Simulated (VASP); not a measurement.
Ir4C: relaxation of the atoms with PBE

The system is Ir4C, a slab with vacuum.

```
CELL_PARAMETERS angstrom
2.73676 0.00000 0.00000
0.00000 3.87036 0.00000
0.00000 0.00000 19.45994
ATOMIC_POSITIONS crystal
Ir 0.50000 0.50000 0.20555
Ir 0.00000 0.00000 0.27587
Ir 0.50000 0.50000 0.34543
Ir 0.00000 0.00000 0.40904
C 0.00000 0.50000 0.43492
```

```
Program                             : VASP 6.6.1
Task                                : relaxation of the atoms
Functional                          : PBE
Potentials or basis                 : VASP PAW PBE potentials, release 64 (Ir, C)
Cutoff                              : 520 eV
k mesh                              : 10 × 7 × 1
Occupations                         : gaussian, width 0.1 eV
Spin                                : no spin polarisation
Dipole correction                   : yes
Atoms held fixed (from 0)           : [0, 1, 2, 3]
Further INCAR settings              : ALGO = Normal; EDIFF = 1e-06; IBRION = 2; EDIFFG = -0.025; NSW = 36
Atoms held along some axes (from 0) : atom 4 along a and b
```

| Quantity | Value |
| --- | --- |
| Energy gained by relaxing | 8.4 meV/atom |
| Ionic steps | 3 |
| Band gap on the k mesh | zero (bands 20 and 21 overlap by 1.08 eV) |

The path:
```csv
step,energy change (eV),largest force on free atoms (eV/Å),pressure (GPa)
1,0.0000,0.8489,0.42
2,-0.0278,0.5018,0.91
3,-0.0420,0.0135,1.60
```

Final structure:
```cif
data_structure
_symmetry_space_group_name_H-M 'P 1'
_symmetry_Int_Tables_number 1
_cell_length_a 2.7368
_cell_length_b 3.8704
_cell_length_c 19.4599
_cell_angle_alpha 90.000
_cell_angle_beta 90.000
_cell_angle_gamma 90.000
_cell_volume 206.12
loop_
_atom_site_label
_atom_site_type_symbol
_atom_site_fract_x
_atom_site_fract_y
_atom_site_fract_z
_atom_site_occupancy
Ir1 Ir 0.50000 0.50000 0.20555 1
Ir2 Ir 0.00000 0.00000 0.27587 1
Ir3 Ir 0.50000 0.50000 0.34543 1
Ir4 Ir 0.00000 0.00000 0.40904 1
C1 C 0.00000 0.50000 0.43002 1
```

Levels at points of the mesh, in eV from the Fermi level:
| k point | band 18 | band 19 | band 20 | band 21 | band 22 | band 23 |
| --- | --- | --- | --- | --- | --- | --- |
| (0.00, 0.00, 0.00) | -1.45 | -0.61 | -0.40 | -0.09 | -0.02 | 1.11 |
| (0.50, 0.00, 0.00) | 0.16 | 0.21 | 0.47 | 0.82 | 0.92 | 2.28 |

Wall time 14 min on 1 thread of Intel Xeon 8259CL, on a shared host, peak memory 0.33 GiB.

Caveat: spin-orbit coupling is left out, which moves the levels of the heavy elements.
